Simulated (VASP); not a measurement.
# SrInCl3 (P1) in VASP: single point with PBE

Aim: the single point of SrInCl3 with PBE.

Program: VASP 6.6.1. These are calculated values, not measurements. Logs are shortened: lines on timing, memory, paths and dates and some standing lists are left out, and cuts for length are marked.

### Step 1. The cell of the first run

The typed cell holds 10 atoms: a = 7.517 Å, b = 7.527 Å, c = 7.549 Å, α = 113.64°, β = 113.56°, γ = 94.95°.

### Step 2. Single point, PBE

The input, INCAR:

```
ALGO = Normal
EDIFF = 1E-6
ENCUT = 520
GGA = PE
ISIF = 2
ISMEAR = 0
LASPH = True
LCHARG = False
LREAL = False
LWAVE = False
NBANDS = 55
NELM = 80
PREC = Accurate
SIGMA = 0.1
```

The input, KPOINTS:

```
k-points
0
Gamma
  4 4 4
```

The input, POSCAR:

```
SrInCl3
1.0
   -0.3581145766     -3.8778184137      6.4300664482
    7.5212836340      0.1497929739     -0.2497659405
   -3.1521289281      6.8464241743      0.4256436802
Sr In Cl
2 2 6
Direct
    0.2971685398      0.7951312897      0.4869597640
    0.8031819830      0.3037589072      0.6137267645
    0.6048213585      0.6044572084      0.1119143797
    0.0042282522      0.0007357589      0.9925647019
    0.4419911159      0.9728118671      0.2607682995
    0.5825437600      0.6054284947      0.6951107950
    0.9873730701      0.0104795736      0.3973925771
    0.6282564290      0.1556726164      0.8400237182
    0.1503203970      0.4494731832      0.0492494704
    0.0001150946      0.6020511004      0.5522895300
```

Potentials or basis: VASP PAW PBE potentials, release 64 (Sr_sv, In_d, Cl).

Launch:

```console
> cat potpaw_PBE.64/Sr_sv/POTCAR potpaw_PBE.64/In_d/POTCAR potpaw_PBE.64/Cl/POTCAR > POTCAR
> mpirun -np 1 vasp_std > vasp.out
```

OUTCAR:

```text
EDIFF = 1E-6
   ENCUT = 520
   GGA = PE
   ISIF = 2
   ISMEAR = 0
   LASPH = True
   LREAL = False
   NELM = 80
   PREC = Accurate

 ion  position               nearest neighbor table
   1  0.297  0.795  0.487-  10 2.87   8 2.90   9 2.93   6 2.96   7 2.96   5 2.99   3 4.24   4 4.45
                             3 4.56   2 4.66
   2  0.803  0.304  0.614-  10 2.87   5 2.90   9 2.93   6 2.94   7 2.98   8 2.99   4 4.25   3 4.44
                             1 4.66
   3  0.605  0.604  0.112-   6 3.09   5 3.10   8 3.24   7 3.24   9 3.29   1 4.24   2 4.44   1 4.56

   4  0.004  0.001  0.993-   7 3.08   8 3.12   5 3.18   9 3.26   2 4.25   1 4.45
   5  0.442  0.973  0.261-   2 2.90   1 2.99   3 3.10   4 3.18
   6  0.583  0.605  0.695-   2 2.94   1 2.96   3 3.09
   7  0.987  0.010  0.397-   1 2.96   2 2.98   4 3.08   3 3.24
   8  0.628  0.156  0.840-   1 2.90   2 2.99   4 3.12   3 3.24
   9  0.150  0.449  0.049-   2 2.93   1 2.93   4 3.26   3 3.29
  10  0.000  0.602  0.552-   1 2.87   2 2.87

  LATTYP: Found a triclinic cell.
 ALAT       =    19.3848462659
 B/A-ratio  =     0.3894388770
 C/A-ratio  =     0.5719536082
 COS(alpha) =     0.0012589207
 COS(beta)  =     0.2872901462
 COS(gamma) =     0.9346025700

  Lattice vectors:

 A1 = (  13.8255414902, -13.5430553747,  -1.1010533009)
 A2 = (   3.1521289281,  -6.8464241743,  -0.4256436802)
 A3 = (   7.8793982106,   4.0276113876,  -6.6798323887)

Analysis of symmetry for initial positions (statically):
=====================================================================
 Subroutine PRICEL returns:
 Original cell was already a primitive cell.

 Routine SETGRP: Setting up the symmetry group for a
 triclinic supercell.

 Subroutine GETGRP returns: Found  1 space group operations
 (whereof  1 operations were pure point group operations)
 out of a pool of  2 trial point group operations.

The static configuration has the point symmetry C_1 .

Analysis of symmetry for dynamics (positions and initial velocities):
=====================================================================
 Subroutine PRICEL returns:
 Original cell was already a primitive cell.

 Routine SETGRP: Setting up the symmetry group for a
 triclinic supercell.

 Subroutine GETGRP returns: Found  1 space group operations
 (whereof  1 operations were pure point group operations)
 out of a pool of  2 trial point group operations.

The dynamic configuration has the point symmetry C_1 .

 Subroutine INISYM returns: Found  1 space group operations
 (whereof  1 operations are pure point group operations),
 and found     1 'primitive' translations

----------------------------------------------------------------------------------------

                                     Primitive cell

  volume of cell :     342.8715

  direct lattice vectors                    reciprocal lattice vectors
    -0.358114577 -3.877818414  6.430066448     0.005173257 -0.007040809  0.151561364
     7.521283634  0.149792974 -0.249765941     0.133208907  0.058669128  0.042800845
    -3.152128928  6.846424174  0.425643680     0.000015657  0.140790108  0.084908000

  length of vectors
     7.517411538  7.526920251  7.549212760     0.151812985  0.151718792  0.164411749

  position of ions in fractional coordinates (direct lattice)
     0.297168540  0.795131290  0.486959764
     0.803181983  0.303758907  0.613726765
     0.604821358  0.604457208  0.111914380
     0.004228252  0.000735759  0.992564702
     0.441991116  0.972811867  0.260768300
     0.582543760  0.605428495  0.695110795
     0.987373070  0.010479574  0.397392577
     0.628256429  0.155672616  0.840023718
     0.150320397  0.449473183  0.049249470
     0.000115095  0.602051100  0.552289530

  ion indices of the primitive-cell ions
   primitive index   ion index
                 1           1
                 2           2
                 3           3
                 4           4
                 5           5
                 6           6
                 7           7
                 8           8
                 9           9
                10          10

----------------------------------------------------------------------------------------

 KPOINTS: k-points

Automatic generation of k-mesh.
 Grid dimensions read from file:
 generate k-points for:    4    4    4

 Generating k-lattice:

  Cartesian coordinates                     Fractional coordinates (reciprocal lattice)
     0.001293314 -0.001760202  0.037890341     0.250000000  0.000000000  0.000000000
     0.033302227  0.014667282  0.010700211     0.000000000  0.250000000 -0.000000000
     0.000003914  0.035197527  0.021227000     0.000000000  0.000000000  0.250000000

  Length of vectors
     0.037953246  0.037929698  0.041102937

  Shift w.r.t. Gamma in fractional coordinates (k-lattice)
     0.000000000  0.000000000  0.000000000

 Subroutine IBZKPT returns following result:
 ===========================================

 Found     36 irreducible k-points:

 Following reciprocal coordinates:
            Coordinates               Weight
  0.000000  0.000000  0.000000      1.000000
  0.250000  0.000000  0.000000      2.000000
  0.500000  0.000000  0.000000      1.000000
 -0.000000  0.250000  0.000000      2.000000
  0.250000  0.250000  0.000000      2.000000
  0.500000  0.250000  0.000000      2.000000
[... 16 lines left out ...]
 -0.000000 -0.250000  0.250000      2.000000
  0.250000 -0.250000  0.250000      2.000000
 [... further k-points ...]
   k-points           NKPTS =     36   k-points in BZ     NKDIM =     36   number of bands    NBANDS=     55
   number of dos      NEDOS =    301   number of ions     NIONS =     10
   total plane-waves  NPLWV = 175616
   dimension x,y,z NGX =    56 NGY =   56 NGZ =   56
   dimension x,y,z NGXF=   112 NGYF=  112 NGZF=  112
   ions per type =               2   2   6
   NGX,Y,Z   is equivalent  to a cutoff of  12.38, 12.37, 12.33 a.u.
   NGXF,Y,Z  is equivalent  to a cutoff of  24.77, 24.74, 24.66 a.u.
 SYSTEM =  unknown system
   PREC   = accura    normal or accurate (medium, high low for compatibility)
   ISTART =      0    job   : 0-new  1-cont  2-samecut
   ICHARG =      2    charge: 1-file 2-atom 10-const
   ISPIN  =      1    spin polarized calculation?
   LNONCOLLINEAR =      F non collinear calculations
   LSORBIT =      F    spin-orbit coupling
   LASPH  =      T    aspherical Exc in radial PAW
   ENCUT  =  520.0 eV  38.22 Ry    6.18 a.u.  13.98 14.00 14.04*2*pi/ulx,y,z
   NELM   =     80;   NELMIN=  2; NELMDL= -5     # of ELM steps
   EDIFF  = 0.1E-05   stopping-criterion for ELM
   LREAL  =      F    real-space projection
   EDIFFG = 0.1E-04   stopping-criterion for IOM
   NSW    =      0    number of steps for IOM
   IBRION =     -1    ionic relax: 0-MD 1-quasi-New 2-CG
   NFREE  =      0    steps in history (QN), initial steepest desc. (CG)
   ISIF   =      2    stress and relaxation
   ISYM   =      2    0-nonsym 1-usesym 2-fastsym
   POTIM  = 0.5000    time-step for ionic-motion
   TEBEG  =    0.0;   TEEND  =   0.0 temperature during run
   PSTRESS=    0.0 pullay stress
   NELECT =      88.0000    total number of electrons
   NUPDOWN=      -1.0000    fix difference up-down
   EMIN   =  10.00;   EMAX   =-10.00  energy-range for DOS
   EFERMI =   0.00;   METHOD = LEGACY
   ISMEAR =     0;   SIGMA  =   0.10  broadening in eV -4-tet -1-fermi 0-gaus
   EFERMI_NEDOS =   21; number of points for ismear=-14 and -15
   IALGO  =     38    algorithm
   IMIX   =      4    mixing-type and parameters
     AMIX     =   0.40;   BMIX     =  1.00
     AMIX_MAG =   1.60;   BMIX_MAG =  1.00
  volume/ion in A,a.u.               =      34.29       231.38
  Fermi-wavevector in a.u.,A,eV,Ry     =   1.040380  1.966033 14.726814  1.082390
  Thomas-Fermi vector in A             =   2.174953
   LORBIT       =      0    0 simple, 1 ext, 2 COOP (PROOUT), +10 PAW based schemes
   GGA     = PE    functional components
   LHFCALC =     F    Hartree Fock is set to
   AEXX    =    0.0000 exact exchange contribution
   IVDW    =     0    specifies the selected vdW correction
   LEPSILON=     F    determine dielectric tensor
   LRPA    =     F    only Hartree local field effects (RPA)
 non-spin polarized calculation
 Gauss-broadening in eV      SIGMA  =   0.10
  energy-cutoff  :      520.00
  volume of cell :      342.87
 maximum number of plane-waves:      9270
   NGX = 27   NGY = 27   NGZ = 29

 number of electron      88.0000000 magnetization

 Free energy of the ion-electron system (eV)
  ---------------------------------------------------
  ext. energy  EPLUGINS =         0.00000000
  ---------------------------------------------------
  free energy    TOTEN  =       -37.19784342 eV

  energy without entropy =      -37.19784342  energy(sigma->0) =      -37.19784342

 E-fermi :   1.0165     XC(G=0):  -7.5942

 val. band max:        0.4657159009   @ k =   0.0000   0.0000   0.0000
 cond. band min:       3.7354799059   @ k =  -0.0000   0.0000   0.5000
 fundamental gap:      3.2697640050
 Fermi energy:         1.0164854425

 k-point     1 :       0.0000    0.0000    0.0000
  band No.  band energies     occupation
      1     -33.4895      2.00000
      2     -33.4855      2.00000
      3     -15.6897      2.00000
      4     -15.6683      2.00000
      5     -15.6286      2.00000
      6     -15.5943      2.00000
[... 47 lines left out ...]
     54       6.3155      0.00000
     55       6.4131      0.00000

 k-point     2 :       0.2500    0.0000    0.0000
  band No.  band energies     occupation
      1     -33.4894      2.00000
      2     -33.4856      2.00000
      3     -15.6666      2.00000
      4     -15.6597      2.00000
      5     -15.6470      2.00000
      6     -15.5705      2.00000
[... 47 lines left out ...]
     54       6.3419      0.00000
     55       6.6542      0.00000
[... 1216 lines left out ...]
     54       6.3705      0.00000
     55       6.5137      0.00000

 k-point    24 :       0.2500   -0.2500    0.2500
  band No.  band energies     occupation
      1     -33.4894      2.00000
      2     -33.4856      2.00000
      3     -15.6921      2.00000
      4     -15.6554      2.00000
      5     -15.6113      2.00000
      6     -15.5957      2.00000
[... 47 lines left out ...]
     54       6.3986      0.00000
     55       6.4966      0.00000

 [... further k-points ...]

------------------------ aborting loop because EDIFF is reached ----------------------------------------

  FORCE on cell =-STRESS in cart. coord.  units (eV):
  Direction    XX          YY          ZZ          XY          YZ          ZX
  --------------------------------------------------------------------------------------
  -------------------------------------------------------------------------------------
  Total        0.1126273      0.0369253      0.1063722     -0.1327018     -0.1029691      0.0780764
  in kB        0.5262875      0.1725454      0.4970586     -0.6200919     -0.4811565      0.3648369
  external PRESSURE =       0.3986305 kB  Pullay stress =       0.0000000 kB

 VOLUME and BASIS-vectors are now :
 -----------------------------------------------------------------------------
  energy-cutoff  :      520.00
  volume of cell :      342.87
      direct lattice vectors                 reciprocal lattice vectors
    -0.358114577 -3.877818414  6.430066448     0.005173257 -0.007040809  0.151561364
     7.521283634  0.149792974 -0.249765941     0.133208907  0.058669128  0.042800845
    -3.152128928  6.846424174  0.425643680     0.000015657  0.140790108  0.084908000

 POSITION                                       TOTAL-FORCE (eV/Angst)
 -----------------------------------------------------------------------------------
      4.33903      2.30067      1.91949         0.013753      0.003505     -0.007275
      0.06248      1.13274      5.34987        -0.015307     -0.011433      0.007875
      3.97693     -1.48863      3.78570        -0.024743     -0.012483     -0.019829
     -3.12467      6.77923      0.44948         0.008326     -0.003430     -0.019159
      6.33654      0.21709      2.71005        -0.002260     -0.024727     -0.012801
      2.15390      2.59071      3.89045        -0.003674      0.006522      0.012957
     -1.52741     -1.10657      6.51540         0.009869      0.014852      0.032406
     -1.70199      3.33821      4.35840         0.013993      0.019385      0.011329
      3.17154     -0.17840      0.87527         0.004592      0.009583     -0.002278
      2.78727      3.87095      0.08545        -0.004548     -0.001774     -0.003227
 -----------------------------------------------------------------------------------
    total drift:                                0.000096      0.000113      0.000820

  FREE ENERGIE OF THE ION-ELECTRON SYSTEM (eV)
  ---------------------------------------------------
  free  energy   TOTEN  =       -37.1978434171 eV

  energy  without entropy=      -37.1978434171  energy(sigma->0) =      -37.19784342
```

Wall time 11 min (1 thread of Intel Xeon Platinum 8488C (Sapphire Rapids), shared host); peak memory 0.81 GiB.

What came out:

- Free energy: -37.1978 eV
- Pressure: 0.0 GPa
- Largest force: 0.037 eV/Å
- Band gap on the k mesh: 3.27 eV (least direct gap 3.42 eV)

Forces in eV/Å, atoms in the order of the input:
```
Sr   0.014  0.004 -0.007
Sr  -0.015 -0.011  0.008
In  -0.025 -0.012 -0.020
In   0.008 -0.003 -0.019
Cl  -0.002 -0.025 -0.013
Cl  -0.004  0.007  0.013
Cl   0.010  0.015  0.032
Cl   0.014  0.019  0.011
Cl   0.005  0.010 -0.002
Cl  -0.005 -0.002 -0.003
```

Caveat: spin-orbit coupling is left out, which moves the levels of the heavy elements.
